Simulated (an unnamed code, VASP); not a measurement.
# Si3Te: VASP beside the unnamed code

```
Si Te
1.0
     3.81507    0.00000    0.00000
    -1.90754    3.30395    0.00000
     0.00000    0.00000    6.88597
Si Te
3 1
Direct
  0.50000 0.00000 0.00000
  0.00000 0.50000 0.00000
  0.50000 0.50000 0.00000
  0.00000 0.00000 0.00000
```

Alike in both runs: task relaxation of cell and atoms; functional PBE; k mesh 6 × 6 × 4; occupations gaussian, width 0.1 eV; no spin polarisation.

|  | VASP | unnamed code |
| --- | --- | --- |
| version | VASP 6.6.1 | unnamed code |
| potentials or method | VASP PAW PBE potentials, release 64 (Si, Te), cutoff 600 eV | scalar-relativistic, plane waves, PAW |
| valence electrons in the cell | 18 | 28 |

```tsv
	VASP	unnamed code	unnamed code less VASP
gap on the k mesh at the Fermi level, each at its own relaxed structure (eV)	none	none	-
relaxed volume (Å³/atom)	46.00	20.03	-25.967
relaxed cell length with the largest relative difference (Å)	5.556	2.775	-2.7815
```

A gap of «none» marks a metal or a gap that the smearing closes. One of these differences is far larger than is usual between the two programs; its cause wasn't traced. VASP's potentials hold 18 valence electrons a cell and the unnamed code's 28, so a difference there can come from the potentials and not from the codes.

Neither program's run includes spin-orbit coupling. Noted on VASP's run: the volume moved by over 15 %.

Time and hardware:

|  | VASP | unnamed code |
| --- | --- | --- |
| wall time | not given | 63 s |
| run on | 1 core | 1 thread |
| processor | AMD EPYC 9R45 (Zen 5) | Arm Neoverse V2 |
| launch command | `mpirun -np 1 vasp_std > vasp.out` | `dft run input.yaml --threads 1 --pin off --max-ram 2560MiB --backend cpu --events-out ev --progress --plain --runs-dir out` |

Each time is that of a single run on a shared host, so it is rough. The unnamed code's time covers its whole relaxation, of 30 steps. The unnamed code was a development build. These times show the scale of the cost.
